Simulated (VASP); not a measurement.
## WSe2: single point with PBE+D3(BJ)

The system is WSe2.

```
W Se
1.0
     3.27903    0.00000    0.00000
    -1.63951    2.83972    0.00000
     0.00000    0.00000   12.78861
W Se
2 4
Direct
  0.33308 0.65792 0.24697
  0.75320 0.54885 0.77805
  0.15444 0.57250 0.58056
  0.67020 0.43055 0.10139
  0.37281 0.55060 0.89484
  0.71626 0.23958 0.39819
```

```
Program                : VASP 6.6.1
Task                   : single point
Functional             : PBE
Dispersion             : D3(BJ)
Potentials or basis    : VASP PAW PBE potentials, release 64 (W_sv, Se)
Cutoff                 : 500 eV
k mesh                 : 12 × 12 × 2
Occupations            : methfessel-paxton, width 0.05 eV
Spin                   : no spin polarisation
Dipole correction      : no
Further INCAR settings : ALGO = Normal; EDIFF = 1e-06; NBANDS = 35
```

```
Pressure                   : 7.2 GPa
Largest force              : 16.817 eV/Å
Band gap on the k mesh     : zero (bands 26 and 27 overlap by 0.99 eV)
Dispersion energy per atom : -0.478 eV
```

Forces on the atoms (eV/Å):
```
W    -0.265   0.155   0.315
W     9.605  -0.063 -13.804
Se    0.355   0.173   2.089
Se    1.225  -1.288   1.980
Se   -9.903   0.105  12.013
Se   -1.017   0.919  -2.593
```

Stress tensor (GPa, compression positive):
```
  9.69   0.43 -22.38
  0.43  -5.47   5.07
-22.38   5.07  17.31
```

Levels at points of the mesh, in eV from the Fermi level:
| k point | band 23 | band 24 | band 25 | band 26 | band 27 | band 28 | band 29 | band 30 |
| --- | --- | --- | --- | --- | --- | --- | --- | --- |
| (0.00, 0.00, 0.00) | -1.01 | -0.41 | -0.07 | 0.74 | 1.00 | 1.06 | 1.47 | 1.69 |
| (0.50, 0.00, 0.00) | -1.33 | -1.25 | -1.08 | -0.03 | 0.79 | 1.34 | 1.59 | 1.89 |
| (0.00, 0.50, 0.00) | -1.49 | -0.85 | -0.28 | 0.07 | 0.34 | 1.14 | 1.93 | 1.99 |
| (0.50, 0.50, 0.00) | -1.40 | -1.26 | -0.97 | -0.15 | 0.69 | 1.43 | 1.56 | 1.93 |
| (0.00, 0.00, 0.50) | -1.00 | -0.47 | -0.07 | 0.57 | 1.01 | 1.05 | 1.51 | 1.64 |
| (0.50, 0.00, 0.50) | -1.32 | -1.21 | -1.04 | -0.01 | 0.86 | 1.12 | 1.57 | 1.83 |
| (0.00, 0.50, 0.50) | -1.55 | -0.83 | -0.31 | 0.01 | 0.44 | 1.43 | 1.75 | 1.98 |
| (0.50, 0.50, 0.50) | -1.48 | -1.13 | -1.09 | -0.07 | 0.78 | 1.42 | 1.65 | 1.83 |

Run time: 5.7 min on 1 thread of Oxide Virtual Turin-like Processor (shared host), peak memory 0.54 GiB.

Caveat: the stress differs along the axes, from -5 to 17 GPa; spin-orbit coupling is left out, which moves the levels of the heavy elements; forces of over 1 eV/Å act on the atoms, so gaps and moduli don't describe the material at rest.
